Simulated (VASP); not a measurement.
# CoPtO2 (R-3m) in VASP: a series of runs, part 2 of 2

VASP 6.6.1. Earlier steps stand in the parts before.

**4. Single point, PBEsol (strain +0.030 along x and y, +0.000 along z)**

File INCAR:

```
PREC     = Accurate       # precision mode
ENCUT    = 520            # plane-wave cutoff, eV
EDIFF    = 1E-6           # SCF threshold, eV
ISMEAR   = 0              # smearing method
SIGMA    = 0.15           # smearing width, eV
LREAL    = False          # projectors in reciprocal space
LASPH    = True           # aspherical terms in the spheres
NELM     = 60             # most SCF steps
ALGO     = Normal         # electronic algorithm
ISIF     = 2              # what is computed and relaxed
LWAVE    = False          # write WAVECAR
LCHARG   = False          # write CHGCAR
GGA      = PS             # functional
NBANDS   = 24             # bands
```

File KPOINTS:

```
regular mesh
0
Gamma
  18 18 18
```

File POSCAR:

```
CoPtO2
1.0
    1.4472443081      0.8355668909      5.8988731690
   -1.4472443081      0.8355668909      5.8988731690
    0.0000000000     -1.6711337818      5.8988731690
Co Pt O
1 1 2
Direct
    0.5000000000      0.5000000000      0.5000000000
    0.0000000000      0.0000000000      0.0000000000
    0.8877632707      0.8877632707      0.8877632707
    0.1122367293      0.1122367293      0.1122367293
```

Potentials or basis: VASP PAW PBE potentials, release 64 (Co, Pt, O).

On the command line:

```sh
$ cat potpaw_PBE.64/Co/POTCAR potpaw_PBE.64/Pt/POTCAR potpaw_PBE.64/O/POTCAR > POTCAR
$ mpirun -np 1 vasp_std > vasp.out
```

OUTCAR:

```text
PREC = Accurate
   ENCUT = 520
   EDIFF = 1E-6
   ISMEAR = 0
   LREAL = False
   LASPH = True
   NELM = 60
   ISIF = 2
   GGA = PS

 ion  position               nearest neighbor table
   1  0.500  0.500  0.500-   4 1.93   4 1.93   3 1.93   3 1.93   4 1.93   3 1.93
   2  0.000  0.000  0.000-   3 1.99   4 1.99
   3  0.888  0.888  0.888-   1 1.93   1 1.93   1 1.93   2 1.99
   4  0.112  0.112  0.112-   1 1.93   1 1.93   1 1.93   2 1.99

  LATTYP: Found a trigonal (rhomboedric) cell.
 ALAT       =     6.1310189023
[... 840 lines left out ...]
     24      22.0430      0.00000

 [... further k-points ...]
[... 5 lines left out ...]
  --------------------------------------------------------------------------------------
  -------------------------------------------------------------------------------------
  Total       -3.9778575     -3.9778575     -1.8244928      0.0000000     -0.0000000     -0.0000000
  in kB     -148.9074485   -148.9074485    -68.2982165      0.0000000     -0.0000000     -0.0000000
  external PRESSURE =    -122.0377045 kB  Pullay stress =       0.0000000 kB

 VOLUME and BASIS-vectors are now :
 -----------------------------------------------------------------------------
  energy-cutoff  :      520.00
  volume of cell :       42.80
      direct lattice vectors                 reciprocal lattice vectors
     1.447244308  0.835566891  5.898873169     0.345484171  0.199465379  0.056507968
    -1.447244308  0.835566891  5.898873169    -0.345484171  0.199465379  0.056507968
     0.000000000 -1.671133782  5.898873169     0.000000000 -0.398930758  0.056507968

 POSITION                                       TOTAL-FORCE (eV/Angst)
 -----------------------------------------------------------------------------------
      0.00000      0.00000      8.84831         0.000000     -0.000000     -0.000000
      0.00000      0.00000      0.00000         0.000000      0.000000     -0.000000
      0.00000      0.00000     15.71041         0.000000     -0.000000     -0.442872
      0.00000      0.00000      1.98621         0.000000      0.000000      0.442872
 -----------------------------------------------------------------------------------
    total drift:                               -0.000000     -0.000000      0.000000

  FREE ENERGIE OF THE ION-ELECTRON SYSTEM (eV)
  ---------------------------------------------------
  free  energy   TOTEN  =       -28.6276128944 eV

  energy  without entropy=      -28.6205510554  energy(sigma->0) =      -28.62408197
```

stdout:

```text
POSCAR found type information on POSCAR CoPtO
 POSCAR found :  3 types and       4 ions
 scaLAPACK will be used
 -----------------------------------------------------------------------------
|                                                                             |
|                                                                             |
|     You enforced a specific xc type in the INCAR file but a different       |
|     I HOPE YOU KNOW WHAT YOU ARE DOING!                                     |
|                                                                             |
 -----------------------------------------------------------------------------

 LDA part: xc-table for (Slater+PW92), standard interpolation
 POSCAR, INCAR and KPOINTS ok, starting setup
 FFT: planning ... GRIDC
 FFT: planning ... GRID_SOFT
 FFT: planning ... GRID
 WAVECAR not read
 entering main loop
```

Wall time 29 min (1 thread of Intel Xeon Platinum 8488C (Sapphire Rapids), shared host); peak memory 0.82 GiB.

What came out:

- Free energy: -28.6276 eV
- Pressure: -12.2 GPa
- Largest force: 0.443 eV/Å
- Band gap on the k mesh: zero (an odd number of electrons rules out a gap without spin polarisation)

Forces on the atoms (eV/Å):
```
Co   0.000  0.000  0.000
Pt   0.000  0.000  0.000
O    0.000  0.000 -0.443
O    0.000  0.000  0.443
```

Caveat: the cell differs from its parent crystal (strain +0.030 along x and y, +0.000 along z); the stress differs along the axes, from -15 to -7 GPa; the PAW data sets were made with another functional, which shifts forces and pressure a little; spin-orbit coupling is left out, which moves the levels of the heavy elements; an odd number of electrons without spin polarisation forces a metal; a magnetic or distorted state may lie lower; the run has no spin polarisation; semilocal functionals often make such compounds metallic where correlation or magnetic order opens a gap, which also shifts bond lengths.

**5. Summary**

```csv
cell,gap on the mesh (eV),pressure (GPa),largest force (eV/Å)
"a = 6.046 Å, angles 27.7°, 4 atoms",none,-7.6,0.72
"a = 6.210 Å, angles 26.6°, 4 atoms",none,-10.9,0.08
"a = 6.131 Å, angles 27.3°, 4 atoms",none,-12.2,0.44
```

Alike in all rows: task single point; level PBEsol; potentials or basis VASP PAW PBE potentials, release 64 (Co, Pt, O); no spin polarisation; k mesh 18 × 18 × 18; cutoff (eV) 520; smearing gaussian 0.15 eV.

Caveats: the PAW data sets were made with another functional, which shifts forces and pressure a little; spin-orbit coupling is left out, which moves the levels of the heavy elements; an odd number of electrons without spin polarisation forces a metal; a magnetic or distorted state may lie lower; the run has no spin polarisation; semilocal functionals often make such compounds metallic where correlation or magnetic order opens a gap, which also shifts bond lengths; the stress differs along the axes, from -13 to 4 GPa (at least some runs).

Absolute energies hang on the potentials; compare differences alone.
